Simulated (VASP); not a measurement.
# Se (Fm-3m) in VASP: notebook

The runs below take Se through electric field gradients, with PBE.

All numbers are computed with VASP 6.6.1; they aren't measurements. Logs are shortened: lines on timing, memory, paths and dates and some standing lists are left out, and cuts for length are marked.

## 1. The cell of the first run

Symmetry: Fm-3m, No. 225, cubic system. The conventional cell has a = 4.245 Å, b = 4.245 Å, c = 4.245 Å, α = 90.00°, β = 90.00°, γ = 90.00°. Within 4.0 Å of Se (site symmetry m-3m) lie 12 Se at 3.00 Å.

## 2. Electric field gradients, PBE (volume scaled by 0.9405)

INCAR

```
PREC = Accurate ; ENCUT = 520
EDIFF = 1E-8 ; ISMEAR = -1
SIGMA = 0.03 ; LREAL = F
LASPH = T ; NELM = 100
ALGO = Normal ; ISIF = 2
LWAVE = F ; LCHARG = F
GGA = PE ; LEFG = T
NBANDS = 9
```

KPOINTS

```
Automatic mesh
0
Gamma
  16 16 16
```

POSCAR

```
Se
1.0
    0.0000000000      2.1224015255      2.1224015255
    2.1224015255      0.0000000000      2.1224015255
    2.1224015255      2.1224015255      0.0000000000
Se
1
Direct
    0.0000000000      0.0000000000      0.0000000000
```

Potentials or basis: VASP PAW PBE potentials, release 64 (Se).

The run is started by

```console
$ cat potpaw_PBE.64/Se/POTCAR > POTCAR
$ mpirun -np 1 vasp_std > vasp.out
```

OUTCAR:

```text
PREC = Accurate
   ENCUT = 520
   EDIFF = 1E-8
   ISMEAR = -1
   LREAL = F
   LASPH = T
   NELM = 100
   ISIF = 2
   GGA = PE

 ion  position               nearest neighbor table
   1  0.000  0.000  0.000-

  LATTYP: Found a face centered cubic cell.
 ALAT       =     4.2448030510

  Lattice vectors:

 A1 = (   0.0000000000,   2.1224015255,   2.1224015255)
 A2 = (   2.1224015255,   0.0000000000,   2.1224015255)
 A3 = (   2.1224015255,   2.1224015255,   0.0000000000)

Analysis of symmetry for initial positions (statically):
=====================================================================
 Subroutine PRICEL returns:
 Original cell was already a primitive cell.

 Routine SETGRP: Setting up the symmetry group for a
 face centered cubic supercell.

 Subroutine GETGRP returns: Found 48 space group operations
 (whereof 48 operations were pure point group operations)
 out of a pool of 48 trial point group operations.

The static configuration has the point symmetry O_h .

Analysis of symmetry for dynamics (positions and initial velocities):
=====================================================================
 Subroutine PRICEL returns:
 Original cell was already a primitive cell.

 Routine SETGRP: Setting up the symmetry group for a
 face centered cubic supercell.

 Subroutine GETGRP returns: Found 48 space group operations
 (whereof 48 operations were pure point group operations)
 out of a pool of 48 trial point group operations.

The dynamic configuration has the point symmetry O_h .

 Subroutine INISYM returns: Found 48 space group operations
 (whereof 48 operations are pure point group operations),
 and found     1 'primitive' translations

----------------------------------------------------------------------------------------

                                     Primitive cell

  volume of cell :      19.1211

  direct lattice vectors                    reciprocal lattice vectors
     0.000000000  2.122401525  2.122401525    -0.235582190  0.235582190  0.235582190
     2.122401525  0.000000000  2.122401525     0.235582190 -0.235582190  0.235582190
     2.122401525  2.122401525  0.000000000     0.235582190  0.235582190 -0.235582190

  length of vectors
     3.001529022  3.001529022  3.001529022     0.408040323  0.408040323  0.408040323

  position of ions in fractional coordinates (direct lattice)
     0.000000000  0.000000000  0.000000000

  ion indices of the primitive-cell ions
   primitive index   ion index
                 1           1

----------------------------------------------------------------------------------------

 KPOINTS: Automatic mesh

Automatic generation of k-mesh.
 Grid dimensions read from file:
 generate k-points for:   16   16   16

 Generating k-lattice:

  Cartesian coordinates                     Fractional coordinates (reciprocal lattice)
    -0.014723887  0.014723887  0.014723887     0.062500000  0.000000000  0.000000000
     0.014723887 -0.014723887  0.014723887     0.000000000  0.062500000  0.000000000
     0.014723887  0.014723887 -0.014723887     0.000000000  0.000000000  0.062500000

  Length of vectors
     0.025502520  0.025502520  0.025502520

  Shift w.r.t. Gamma in fractional coordinates (k-lattice)
     0.000000000  0.000000000  0.000000000

 Subroutine IBZKPT returns following result:
 ===========================================

 Found    145 irreducible k-points:

 Following reciprocal coordinates:
            Coordinates               Weight
  0.000000  0.000000  0.000000      1.000000
  0.062500  0.000000  0.000000      8.000000
  0.125000  0.000000  0.000000      8.000000
  0.187500  0.000000  0.000000      8.000000
  0.250000  0.000000  0.000000      8.000000
  0.312500  0.000000  0.000000      8.000000
[... 16 lines left out ...]
 -0.125000  0.062500  0.000000     24.000000
 -0.062500  0.062500  0.000000     12.000000
 [... further k-points ...]
   k-points           NKPTS =    145   k-points in BZ     NKDIM =    145   number of bands    NBANDS=      9
   number of dos      NEDOS =    301   number of ions     NIONS =      1
   total plane-waves  NPLWV =  13824
   dimension x,y,z NGX =    24 NGY =   24 NGZ =   24
   dimension x,y,z NGXF=    48 NGYF=   48 NGZF=   48
   ions per type =               1
   NGX,Y,Z   is equivalent  to a cutoff of  13.29, 13.29, 13.29 a.u.
   NGXF,Y,Z  is equivalent  to a cutoff of  26.59, 26.59, 26.59 a.u.
 SYSTEM =  unknown system
   PREC   = accura    normal or accurate (medium, high low for compatibility)
   ISTART =      0    job   : 0-new  1-cont  2-samecut
   ICHARG =      2    charge: 1-file 2-atom 10-const
   ISPIN  =      1    spin polarized calculation?
   LNONCOLLINEAR =      F non collinear calculations
   LSORBIT =      F    spin-orbit coupling
   LASPH  =      T    aspherical Exc in radial PAW
   ENCUT  =  520.0 eV  38.22 Ry    6.18 a.u.   5.58  5.58  5.58*2*pi/ulx,y,z
   NELM   =    100;   NELMIN=  2; NELMDL= -5     # of ELM steps
   EDIFF  = 0.1E-07   stopping-criterion for ELM
   LREAL  =      F    real-space projection
   EDIFFG = 0.1E-06   stopping-criterion for IOM
   NSW    =      0    number of steps for IOM
   IBRION =     -1    ionic relax: 0-MD 1-quasi-New 2-CG
   NFREE  =      0    steps in history (QN), initial steepest desc. (CG)
   ISIF   =      2    stress and relaxation
   ISYM   =      2    0-nonsym 1-usesym 2-fastsym
   POTIM  = 0.5000    time-step for ionic-motion
   TEBEG  =    0.0;   TEEND  =   0.0 temperature during run
   PSTRESS=    0.0 pullay stress
   NELECT =       6.0000    total number of electrons
   NUPDOWN=      -1.0000    fix difference up-down
   EMIN   =  10.00;   EMAX   =-10.00  energy-range for DOS
   EFERMI =   0.00;   METHOD = LEGACY
   ISMEAR =    -1;   SIGMA  =   0.03  broadening in eV -4-tet -1-fermi 0-gaus
   EFERMI_NEDOS =   21; number of points for ismear=-14 and -15
   IALGO  =     38    algorithm
   IMIX   =      4    mixing-type and parameters
     AMIX     =   0.40;   BMIX     =  1.00
     AMIX_MAG =   1.60;   BMIX_MAG =  1.00
  volume/ion in A,a.u.               =      19.12       129.04
  Fermi-wavevector in a.u.,A,eV,Ry     =   1.112468  2.102261 16.838380  1.237586
  Thomas-Fermi vector in A             =   2.249043
   LORBIT       =      0    0 simple, 1 ext, 2 COOP (PROOUT), +10 PAW based schemes
   GGA     = PE    functional components
   LHFCALC =     F    Hartree Fock is set to
   AEXX    =    0.0000 exact exchange contribution
   IVDW    =     0    specifies the selected vdW correction
   LEPSILON=     F    determine dielectric tensor
   LRPA    =     F    only Hartree local field effects (RPA)
 non-spin polarized calculation
  energy-cutoff  :      520.00
  volume of cell :       19.12
 maximum number of plane-waves:       533
   NGX = 11   NGY = 11   NGZ = 11

 number of electron       5.9999999 magnetization

 Free energy of the ion-electron system (eV)
  ---------------------------------------------------
  ext. energy  EPLUGINS =         0.00000000
  ---------------------------------------------------
  free energy    TOTEN  =        -2.76425433 eV

  energy without entropy =       -2.76252672  energy(sigma->0) =       -2.76339053

 E-fermi :   6.1909     XC(G=0): -10.8928

 val. band max:        6.1866168420   @ k =  -0.4375   0.3125   0.0000
 cond. band min:       6.1950429680   @ k =  -0.3125   0.1250   0.0000
 fundamental gap:      0.0084261260
 Fermi energy:         6.1908900007

 k-point     1 :       0.0000    0.0000    0.0000
  band No.  band energies     occupation
      1     -10.4256      2.00000
      2       9.5361      0.00000
      3       9.5361      0.00000
      4       9.5361      0.00000
      5      18.0856      0.00000
      6      18.3232      0.00000
      7      18.3232      0.00000
      8      18.3232      0.00000
      9      21.7802      0.00000

 k-point     2 :       0.0625    0.0000    0.0000
  band No.  band energies     occupation
      1     -10.3421      2.00000
      2       8.9259      0.00000
      3       9.4627      0.00000
      4       9.4627      0.00000
      5      17.8293      0.00000
      6      18.4865      0.00000
      7      18.4865      0.00000
      8      18.6123      0.00000
      9      22.6094      0.00000
[... 253 lines left out ...]
 k-point    24 :      -0.0625    0.0625    0.0000
  band No.  band energies     occupation
      1     -10.2036      2.00000
      2       8.2492      0.00000
      3       8.9619      0.00000
      4       9.5164      0.00000
      5      17.5642      0.00000
      6      18.3777      0.00000
      7      18.5600      0.00000
      8      19.5965      0.00000
      9      22.4630      0.00000

 [... further k-points ...]
[... 5 lines left out ...]
  --------------------------------------------------------------------------------------
  -------------------------------------------------------------------------------------
  Total        0.5929530      0.5929530      0.5929530      0.0000000     -0.0000000      0.0000000
  in kB       49.6841892     49.6841892     49.6841892      0.0000000     -0.0000000      0.0000000
  external PRESSURE =      49.6841892 kB  Pullay stress =       0.0000000 kB

 VOLUME and BASIS-vectors are now :
 -----------------------------------------------------------------------------
  energy-cutoff  :      520.00
  volume of cell :       19.12
      direct lattice vectors                 reciprocal lattice vectors
     0.000000000  2.122401525  2.122401525    -0.235582190  0.235582190  0.235582190
     2.122401525  0.000000000  2.122401525     0.235582190 -0.235582190  0.235582190
     2.122401525  2.122401525  0.000000000     0.235582190  0.235582190 -0.235582190

 POSITION                                       TOTAL-FORCE (eV/Angst)
 -----------------------------------------------------------------------------------
      0.00000      0.00000      0.00000         0.000000     -0.000000     -0.000000
 -----------------------------------------------------------------------------------
    total drift:                                0.000000     -0.000000     -0.000000

  FREE ENERGIE OF THE ION-ELECTRON SYSTEM (eV)
  ---------------------------------------------------
  free  energy   TOTEN  =        -2.7642543318 eV

  energy  without entropy=       -2.7625267221  energy(sigma->0) =       -2.76339053

 Electric field gradients (V/A^2)
---------------------------------------------------------------------
 ion       V_xx      V_yy      V_zz      V_xy      V_xz      V_yz
---------------------------------------------------------------------
   1       0.000     0.000     0.000     0.000     0.000     0.000
---------------------------------------------------------------------

 Electric field gradients after diagonalization (V/A^2)
 (convention: |V_zz| > |V_xx| > |V_yy|)
----------------------------------------------------------------------
 ion       V_xx      V_yy      V_zz     asymmetry (V_yy - V_xx)/ V_zz
----------------------------------------------------------------------
   1      -0.000    -0.000     0.000       0.000
----------------------------------------------------------------------

           NMR quadrupolar parameters

 Cq : quadrupolar parameter    Cq=e*Q*V_zz/h
 eta: asymmetry parameters     (V_yy - V_xx)/ V_zz
 Q  : nuclear electric quadrupole moment in mb (millibarn)
----------------------------------------------------------------------
 ion       Cq(MHz)       eta       Q (mb)
----------------------------------------------------------------------
   1       0.000       0.000       1.000
----------------------------------------------------------------------
```

Run time: 7.6 s. Hardware: 1 thread of Intel Xeon 6975P-C (Granite Rapids), shared host; peak memory 0.15 GiB.

Results:

```
Free energy            : -2.7643 eV
Pressure               : 5.0 GPa
Band gap on the k mesh : zero (band 3 reaches 9.54 eV, above the bottom of band 4 at 3.70 eV)
```

Levels at points of the mesh, in eV from the Fermi level:
```tsv
k point	band 1	band 2	band 3	band 4	band 5	band 6
(0.00, 0.00, 0.00)	-16.62	3.35	3.35	3.35	11.89	12.13
(0.50, 0.00, 0.00)	-13.06	-7.22	1.96	1.96	8.70	11.19
(0.50, 0.50, 0.00)	-11.65	-6.29	-0.87	-0.87	4.84	5.73
```

Caveat: without QUAD_EFG the Cq values of the log hold for a quadrupole moment of 1 mb, not for the nuclei.

## 3. Electric field gradients, PBE (volume scaled by 0.98)

INCAR

```
ALGO = Normal
EDIFF = 1E-8
ENCUT = 520
GGA = PE
ISIF = 2
ISMEAR = -1
LASPH = True
LCHARG = False
LEFG = True
LREAL = False
LWAVE = False
NBANDS = 9
NELM = 80
PREC = Accurate
SIGMA = 0.03
```

KPOINTS

```
k-points
0
Gamma
  16 16 16
```

POSCAR

```
Se
1.0
    0.0000000000      2.1517078671      2.1517078671
    2.1517078671      0.0000000000      2.1517078671
    2.1517078671      2.1517078671      0.0000000000
Se
1
Direct
    0.0000000000      0.0000000000      0.0000000000
```

Potentials or basis: VASP PAW PBE potentials, release 64 (Se).

The run is started by

```console
$ cat potpaw_PBE.64/Se/POTCAR > POTCAR
$ mpirun -np 1 vasp_std > vasp.out
```

OUTCAR:

```text
EDIFF = 1E-8
   ENCUT = 520
   GGA = PE
   ISIF = 2
   ISMEAR = -1
   LASPH = True
   LREAL = False
   NELM = 80
   PREC = Accurate

 ion  position               nearest neighbor table
   1  0.000  0.000  0.000-

  LATTYP: Found a face centered cubic cell.
 ALAT       =     4.3034157342

  Lattice vectors:

 A1 = (   0.0000000000,   2.1517078671,   2.1517078671)
 A2 = (   2.1517078671,   0.0000000000,   2.1517078671)
[... 493 lines left out ...]
    total drift:                                0.000000     -0.000000     -0.000000

  FREE ENERGIE OF THE ION-ELECTRON SYSTEM (eV)
  ---------------------------------------------------
  free  energy   TOTEN  =        -2.7800832403 eV

  energy  without entropy=       -2.7781654034  energy(sigma->0) =       -2.77912432

 Electric field gradients (V/A^2)
---------------------------------------------------------------------
 ion       V_xx      V_yy      V_zz      V_xy      V_xz      V_yz
---------------------------------------------------------------------
   1       0.000    -0.000     0.000    -0.000    -0.000    -0.000
---------------------------------------------------------------------

 Electric field gradients after diagonalization (V/A^2)
 (convention: |V_zz| > |V_xx| > |V_yy|)
----------------------------------------------------------------------
 ion       V_xx      V_yy      V_zz     asymmetry (V_yy - V_xx)/ V_zz
----------------------------------------------------------------------
   1       0.000     0.000    -0.000       0.000
----------------------------------------------------------------------

           NMR quadrupolar parameters

 Cq : quadrupolar parameter    Cq=e*Q*V_zz/h
 eta: asymmetry parameters     (V_yy - V_xx)/ V_zz
 Q  : nuclear electric quadrupole moment in mb (millibarn)
----------------------------------------------------------------------
 ion       Cq(MHz)       eta       Q (mb)
----------------------------------------------------------------------
   1      -0.000       0.000       1.000
----------------------------------------------------------------------
```

OSZICAR:

```text
N       E                     dE             d eps       ncg     rms          rms(c)
DAV:   1     0.944542896616E+01    0.94454E+01   -0.29577E+03  2618   0.577E+02
DAV:   2    -0.252505567390E+01   -0.11970E+02   -0.11518E+02  3609   0.750E+01
DAV:   3    -0.278228688521E+01   -0.25723E+00   -0.25635E+00  3098   0.102E+01
DAV:   4    -0.278270026029E+01   -0.41338E-03   -0.41335E-03  3536   0.469E-01
DAV:   5    -0.278270055277E+01   -0.29248E-06   -0.29198E-06  3100   0.106E-02    0.314E+00
DAV:   6    -0.278049519754E+01    0.22054E-02   -0.29782E-03  2955   0.290E-01    0.185E+00
DAV:   7    -0.278008190017E+01    0.41330E-03   -0.49328E-03  2793   0.385E-01    0.798E-02
DAV:   8    -0.278008316849E+01   -0.12683E-05   -0.13266E-04  2986   0.700E-02    0.863E-03
DAV:   9    -0.278008335238E+01   -0.18389E-06   -0.11883E-06  3358   0.887E-03    0.386E-03
DAV:  10    -0.278008328712E+01    0.65256E-07   -0.38037E-07  3257   0.453E-03    0.127E-03
DAV:  11    -0.278008322388E+01    0.63247E-07   -0.44199E-08  2996   0.121E-03    0.230E-04
DAV:  12    -0.278008323763E+01   -0.13754E-07   -0.71708E-10  1582   0.215E-04    0.825E-05
DAV:  13    -0.278008324033E+01   -0.26985E-08   -0.14009E-10  1475   0.737E-05
   1 F= -.27800832E+01 E0= -.27791243E+01  d E =-.191784E-02
```

stdout:

```text
POSCAR found type information on POSCAR Se
 POSCAR found :  1 types and       1 ions
 scaLAPACK will be used
 LDA part: xc-table for (Slater+PW92), standard interpolation
 POSCAR, INCAR and KPOINTS ok, starting setup
 FFT: planning ... GRIDC
 FFT: planning ... GRID_SOFT
 FFT: planning ... GRID
 WAVECAR not read
 entering main loop
ion   1
```

It took 7.5 s on 1 thread of Intel Xeon 6975P-C (Granite Rapids), shared host; peak memory 0.15 GiB.

Results:

```yaml
Free_energy: -2.7801 eV
Pressure: 1.5 GPa
Band_gap_on_the_k_mesh: zero (band 3 reaches 8.80 eV, above the bottom of band 4 at 3.35 eV)
```

Caveat: without QUAD_EFG the Cq values of the log hold for a quadrupole moment of 1 mb, not for the nuclei.

[end of part 1 of 3]
